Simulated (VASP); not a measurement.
# SiNi (Pnma) in VASP: single point with r2SCAN

Aim: the single point of SiNi with r2SCAN.

All numbers are computed with VASP 6.6.1; they aren't measurements. Logs are shortened: lines on timing, memory, paths and dates and some standing lists are left out, and cuts for length are marked.

## Step 1: The cell of the first run

The structure is orthorhombic, space group Pnma (No. 62). The conventional cell has a = 5.049 Å, b = 3.325 Å, c = 5.500 Å, α = 90.00°, β = 90.00°, γ = 90.00°. Si (site symmetry m) has 7 Ni at 2.25 to 3.42 Å and 10 Si at 2.61 to 3.33 Å within 3.5 Å. Within 3.0 Å of Ni (site symmetry m) lie 6 Si at 2.25 to 2.37 Å and 4 Ni at 2.62 to 2.65 Å.

## Step 2: Single point, r2SCAN (11.54 Å³/atom)

The input, POSCAR:

```
SiNi
1.0
    5.0485543173      0.0000000000      0.0000000000
    0.0000000000      3.3253252409      0.0000000000
    0.0000000000      0.0000000000      5.5002335120
Si Ni
4 4
Direct
    0.3228711829      0.7500000000      0.0847872973
    0.1771288171      0.2500000000      0.5847872973
    0.8228711829      0.7500000000      0.4152127027
    0.6771288171      0.2500000000      0.9152127027
    0.0090803752      0.2500000000      0.1875038341
    0.4909196248      0.7500000000      0.6875038341
    0.5090803752      0.2500000000      0.3124961659
    0.9909196248      0.7500000000      0.8124961659
```

The input, INCAR.step1:

```
  PREC = Accurate
  ENCUT = 520
  ISMEAR = 0
  SIGMA = 0.1
  LREAL = False
  LASPH = True
  NELM = 60
  NBANDS = 38
  GGA = PE
  ALGO = Normal
  EDIFF = 1E-4
  LWAVE = True
  LCHARG = False
```

The input, INCAR.step2:

```
  PREC = Accurate
  ENCUT = 520
  EDIFF = 1E-6
  ISMEAR = 0
  SIGMA = 0.1
  LREAL = False
  LASPH = True
  NELM = 60
  ALGO = Normal
  ISIF = 2
  LWAVE = False
  LCHARG = True
  METAGGA = R2SCAN
  LMIXTAU = True
  LELF = True
  LVHAR = True
  NBANDS = 38
  ISTART = 1
```

The input, KPOINTS:

```
regular mesh
0
Gamma
  8 10 6
```

Potentials or basis: VASP PAW PBE potentials, release 64 (Si, Ni).

Command:

```sh
$ cat potpaw_PBE.64/Si/POTCAR potpaw_PBE.64/Ni/POTCAR > POTCAR
$ cp INCAR.step1 INCAR
$ mpirun -np 1 vasp_std > vasp.out
$ cp INCAR.step2 INCAR
$ mpirun -np 1 vasp_std > vasp.out
```

OUTCAR:

```text
PREC = Accurate
   ENCUT = 520
   EDIFF = 1E-6
   ISMEAR = 0
   LREAL = False
   LASPH = True
   NELM = 60
   ISIF = 2
   METAGGA = R2SCAN
   ISTART = 1

 ion  position               nearest neighbor table
   1  0.323  0.750  0.085-   8 2.25   7 2.28   7 2.28   6 2.34   5 2.37   5 2.37   4 2.61   4 2.61
                             3 3.11   3 3.11
   2  0.177  0.250  0.585-   7 2.25   8 2.28   8 2.28   5 2.34   6 2.37   6 2.37   3 2.61   3 2.61
                             4 3.11   4 3.11
   3  0.823  0.750  0.415-   6 2.25   5 2.28   5 2.28   8 2.34   7 2.37   7 2.37   2 2.61   2 2.61
                             1 3.11   1 3.11
   4  0.677  0.250  0.915-   5 2.25   6 2.28   6 2.28   7 2.34   8 2.37   8 2.37   1 2.61   1 2.61
                             2 3.11   2 3.11
   5  0.009  0.250  0.188-   4 2.25   3 2.28   3 2.28   2 2.34   1 2.37   1 2.37   7 2.62   7 2.62
                             8 2.65   8 2.65
   6  0.491  0.750  0.688-   3 2.25   4 2.28   4 2.28   1 2.34   2 2.37   2 2.37   8 2.62   8 2.62
                             7 2.65   7 2.65
   7  0.509  0.250  0.312-   2 2.25   1 2.28   1 2.28   4 2.34   3 2.37   3 2.37   5 2.62   5 2.62
                             6 2.65   6 2.65
   8  0.991  0.750  0.812-   1 2.25   2 2.28   2 2.28   3 2.34   4 2.37   4 2.37   6 2.62   6 2.62
                             5 2.65   5 2.65

  LATTYP: Found a simple orthorhombic cell.
 ALAT       =     3.3253252409
 B/A-ratio  =     1.5182136939
 C/A-ratio  =     1.6540437742

  Lattice vectors:

 A1 = (   0.0000000000,  -3.3253252409,   0.0000000000)
 A2 = (   5.0485543173,   0.0000000000,   0.0000000000)
 A3 = (   0.0000000000,   0.0000000000,   5.5002335120)

Analysis of symmetry for initial positions (statically):
=====================================================================
 Subroutine PRICEL returns:
 Original cell was already a primitive cell.

 Routine SETGRP: Setting up the symmetry group for a
 simple orthorhombic supercell.

 Subroutine GETGRP returns: Found  8 space group operations
 (whereof  2 operations were pure point group operations)
 out of a pool of  8 trial point group operations.

The static configuration has the point symmetry S_2 .
 The point group associated with its full space group is D_2h.

Analysis of symmetry for dynamics (positions and initial velocities):
=====================================================================
 Subroutine PRICEL returns:
 Original cell was already a primitive cell.

 Routine SETGRP: Setting up the symmetry group for a
[... 125 lines left out ...]
   ISIF   =      2    stress and relaxation
   ISYM   =      2    0-nonsym 1-usesym 2-fastsym
   POTIM  = 0.5000    time-step for ionic-motion
   TEBEG  =    0.0;   TEEND  =   0.0 temperature during run
   PSTRESS=    0.0 pullay stress
   NELECT =      56.0000    total number of electrons
   NUPDOWN=      -1.0000    fix difference up-down
   EMIN   =  10.00;   EMAX   =-10.00  energy-range for DOS
   EFERMI =   0.00;   METHOD = LEGACY
   ISMEAR =     0;   SIGMA  =   0.10  broadening in eV -4-tet -1-fermi 0-gaus
   EFERMI_NEDOS =   21; number of points for ismear=-14 and -15
   IALGO  =     38    algorithm
   IMIX   =      4    mixing-type and parameters
     AMIX     =   0.40;   BMIX     =  1.00
     AMIX_MAG =   1.60;   BMIX_MAG =  1.00
  volume/ion in A,a.u.               =      11.54        77.89
  Fermi-wavevector in a.u.,A,eV,Ry     =   1.385724  2.618639 26.126329  1.920231
  Thomas-Fermi vector in A             =   2.510107
   LORBIT       =      0    0 simple, 1 ext, 2 COOP (PROOUT), +10 PAW based schemes
   METAGGA = R2SCAN    functional components
   LHFCALC =     F    Hartree Fock is set to
   AEXX    =    0.0000 exact exchange contribution
   IVDW    =     0    specifies the selected vdW correction
   LEPSILON=     F    determine dielectric tensor
   LRPA    =     F    only Hartree local field effects (RPA)
 non-spin polarized calculation
 Gauss-broadening in eV      SIGMA  =   0.10
  energy-cutoff  :      520.00
  volume of cell :       92.34
 maximum number of plane-waves:      2507
 NGX is ok and might be reduce to    40

 number of electron      56.0000003 magnetization

 Free energy of the ion-electron system (eV)
  ---------------------------------------------------
  ext. energy  EPLUGINS =         0.00000000
  ---------------------------------------------------
  free energy    TOTEN  =       -86.64573949 eV

  energy without entropy =      -86.63886951  energy(sigma->0) =      -86.64230450

 E-fermi :  11.0551     XC(G=0): -13.3654

 val. band max:       11.0144246684   @ k =   0.1250   0.2000   0.3333
 cond. band min:      11.0921427642   @ k =   0.1250   0.4000   0.0000
 fundamental gap:      0.0777180957
 Fermi energy:        11.0550720978

 k-point     1 :       0.0000    0.0000    0.0000
  band No.  band energies     occupation
      1      -3.0403      2.00000
      2       0.6352      2.00000
      3       1.9925      2.00000
      4       2.7674      2.00000
      5       3.9604      2.00000
      6       4.5133      2.00000
[... 973 lines left out ...]
     37      17.5369      0.00000
     38      18.2833      0.00000

 [... further k-points ...]

------------------------ aborting loop because EDIFF is reached ----------------------------------------

  FORCE on cell =-STRESS in cart. coord.  units (eV):
  Direction    XX          YY          ZZ          XY          YZ          ZX
  --------------------------------------------------------------------------------------
  -------------------------------------------------------------------------------------
  Total        3.3777132      3.2825287      3.4357081      0.0000000      0.0000000      0.0000000
  in kB       58.6072121     56.9556507     59.6134911      0.0000000      0.0000000      0.0000000
  external PRESSURE =      58.3921180 kB  Pullay stress =       0.0000000 kB

 VOLUME and BASIS-vectors are now :
 -----------------------------------------------------------------------------
  energy-cutoff  :      520.00
  volume of cell :       92.34
      direct lattice vectors                 reciprocal lattice vectors
     5.048554317  0.000000000  0.000000000     0.198076506  0.000000000  0.000000000
     0.000000000  3.325325241  0.000000000     0.000000000  0.300722464  0.000000000
     0.000000000  0.000000000  5.500233512     0.000000000  0.000000000  0.181810463

 POSITION                                       TOTAL-FORCE (eV/Angst)
 -----------------------------------------------------------------------------------
      1.63003      2.49399      0.46635        -0.007402     -0.000000      0.006053
      0.89424      0.83133      3.21647         0.007402     -0.000000      0.006053
      4.15431      2.49399      2.28377        -0.007402     -0.000000     -0.006053
      3.41852      0.83133      5.03388         0.007402      0.000000     -0.006053
      0.04584      0.83133      1.03131         0.013101     -0.000000     -0.002172
      2.47843      2.49399      3.78143        -0.013101     -0.000000     -0.002172
      2.57012      0.83133      1.71880         0.013101     -0.000000      0.002172
      5.00271      2.49399      4.46892        -0.013101      0.000000      0.002172
 -----------------------------------------------------------------------------------
    total drift:                                0.000000      0.000000     -0.000000

  FREE ENERGIE OF THE ION-ELECTRON SYSTEM (eV)
  ---------------------------------------------------
  free  energy   TOTEN  =       -86.6457394922 eV

  energy  without entropy=      -86.6388695117  energy(sigma->0) =      -86.64230450
```

OUTCAR.step1:

```text
PREC = Accurate
   ENCUT = 520
   ISMEAR = 0
   LREAL = False
   LASPH = True
[... 1240 lines left out ...]
      0.04584      0.83133      1.03131         0.087094      0.000000     -0.099151
      2.47843      2.49399      3.78143        -0.087094     -0.000000     -0.099151
      2.57012      0.83133      1.71880         0.087094      0.000000      0.099151
      5.00271      2.49399      4.46892        -0.087094     -0.000000      0.099151
 -----------------------------------------------------------------------------------
    total drift:                                0.000000      0.000000     -0.000000

  FREE ENERGIE OF THE ION-ELECTRON SYSTEM (eV)
  ---------------------------------------------------
  free  energy   TOTEN  =       -47.4296056993 eV

  energy  without entropy=      -47.4228247271  energy(sigma->0) =      -47.42621521
```

OSZICAR.step1:

```text
N       E                     dE             d eps       ncg     rms          rms(c)
DAV:   1     0.374236771980E+03    0.37424E+03   -0.24395E+04  9120   0.175E+03
DAV:   2    -0.220208380321E+02   -0.39626E+03   -0.37953E+03  9126   0.369E+02
DAV:   3    -0.535621685501E+02   -0.31541E+02   -0.30435E+02 10270   0.124E+02
DAV:   4    -0.546108014467E+02   -0.10486E+01   -0.10423E+01 10798   0.208E+01
DAV:   5    -0.546448039158E+02   -0.34002E-01   -0.33992E-01 11256   0.359E+00    0.290E+01
DAV:   6    -0.628984033337E+02   -0.82536E+01   -0.12952E+02 10580   0.170E+02    0.358E+01
DAV:   7    -0.473496374373E+02    0.15549E+02   -0.42716E+01 10650   0.106E+02    0.600E+00
DAV:   8    -0.475608518321E+02   -0.21121E+00   -0.59008E+00 13342   0.180E+01    0.404E+00
DAV:   9    -0.474317046834E+02    0.12915E+00   -0.55193E-01 10890   0.101E+01    0.740E-01
DAV:  10    -0.474307976676E+02    0.90702E-03   -0.24642E-02 10888   0.158E+00    0.445E-01
DAV:  11    -0.474296224322E+02    0.11752E-02   -0.39423E-03 12956   0.790E-01    0.115E-01
DAV:  12    -0.474296056993E+02    0.16733E-04   -0.26540E-04  7470   0.116E-01
   1 F= -.47429606E+02 E0= -.47426215E+02  d E =-.678097E-02
```

Run time: 20 min. Hardware: 1 thread of Intel Xeon 8259CL, shared host; peak memory 0.44 GiB.

Results:

| Property | Result |
| --- | --- |
| Free energy | -86.6457 eV |
| Pressure | 5.8 GPa |
| Largest force | 0.013 eV/Å |
| Band gap on the k mesh | zero (bands 28 and 29 overlap by 2.01 eV) |

Forces on the atoms (eV/Å):
```
Si  -0.007  0.000  0.006
Si   0.007  0.000  0.006
Si  -0.007  0.000 -0.006
Si   0.007  0.000 -0.006
Ni   0.013  0.000 -0.002
Ni  -0.013  0.000 -0.002
Ni   0.013  0.000  0.002
Ni  -0.013  0.000  0.002
```

Stress tensor (GPa, compression positive):
```
5.86 0.00 0.00
0.00 5.70 0.00
0.00 0.00 5.96
```

Levels at points of the mesh, in eV from the Fermi level:
| k point | band 26 | band 27 | band 28 | band 29 | band 30 | band 31 |
| --- | --- | --- | --- | --- | --- | --- |
| (0.00, 0.00, 0.00) | -1.40 | -1.24 | -1.04 | 0.69 | 1.58 | 3.50 |
| (0.50, 0.00, 0.00) | -2.06 | 1.04 | 1.04 | 1.20 | 1.20 | 4.23 |
| (0.00, 0.50, 0.00) | -2.18 | -1.58 | -1.58 | -0.62 | -0.62 | 2.20 |
| (0.50, 0.50, 0.00) | -1.90 | -1.90 | -1.90 | 0.60 | 0.60 | 0.60 |
| (0.00, 0.00, 0.50) | -1.59 | -0.25 | -0.25 | 0.92 | 0.92 | 3.72 |
| (0.50, 0.00, 0.50) | -1.10 | 0.86 | 0.86 | 2.44 | 2.44 | 2.88 |
| (0.00, 0.50, 0.50) | -2.24 | -1.87 | -1.87 | 0.16 | 0.16 | 1.64 |
| (0.50, 0.50, 0.50) | -2.13 | -2.13 | -2.13 | 2.81 | 2.81 | 2.81 |

Caveat: the cell stands under pressure; the PAW data sets were made with another functional, which shifts forces and pressure a little. Spin polarisation is off, so any magnetic state and its effect on volume and gap are missing.

The gap in the log of VASP goes by the Fermi energy; the results here count the filled bands.